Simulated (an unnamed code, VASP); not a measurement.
FePt4: VASP beside the unnamed code

```
Fe Pt
1.0
     2.21189    1.27703    4.51632
    -2.21189    1.27703    4.51632
     0.00000   -2.55407    4.51632
Fe Pt
1 4
Direct
  0.00000 0.00000 0.00000
  0.60430 0.60430 0.60430
  0.80573 0.80573 0.80573
  0.19427 0.19427 0.19427
  0.39570 0.39570 0.39570
```

Alike in both runs: functional PBE; k mesh 6 × 6 × 6; occupations gaussian, width 0.1 eV; collinear spin.

The unnamed code relaxed the structure, and its values are those at the end. VASP's run is a single point on that final structure, the one shown.

```csv
,VASP,unnamed code
version,VASP 6.6.1,unnamed code
potentials or method,"VASP PAW PBE potentials, release 64 (Fe, Pt)","scalar-relativistic, plane waves, PAW"
plane-wave cutoff (eV),520,420
valence electrons in the cell,48,88
```

The unnamed code gave:

```
gap on the k mesh at the Fermi level (eV)                     : none
pressure (GPa)                                                : 0.1
rms of the force components (eV/Å)                            : 0.003
net moment per atom (μB)                                      : 0.70
size of the moment on the site where the two differ most (μB) : 3.16
```

Task: Which values does VASP return?

Result: gap on the k mesh at the Fermi level (eV): none; pressure (GPa): -0.4; rms of the force components (eV/Å): 0.004; net moment per atom (μB): 0.70; size of the moment on the site where the two differ most (μB): 3.13.

Site moments also hang on the region over which each program counts them. A gap of «none» marks a metal or a gap that the smearing closes. VASP's potentials hold 48 valence electrons a cell and the unnamed code's 88, so a difference there can come from the potentials and not from the codes.

Spin-orbit coupling is off throughout.

How long it took:

|  | VASP | unnamed code |
| --- | --- | --- |
| wall time | not given | 19 s |
| run on | 1 core | 4 threads |
| processor | virtual AMD Turin | Arm Neoverse V2 |
| launch command | `mpirun -np 1 vasp_std > vasp.out` | `dft run input.yaml --threads 4 --pin off --max-ram 8192MiB --backend cpu --events-out ev --progress --plain --runs-dir out` |

Each time is that of a single run on a shared host, so it is rough. The unnamed code's time covers its whole relaxation, of 5 steps. The unnamed code was a development build. These times show the scale of the cost.
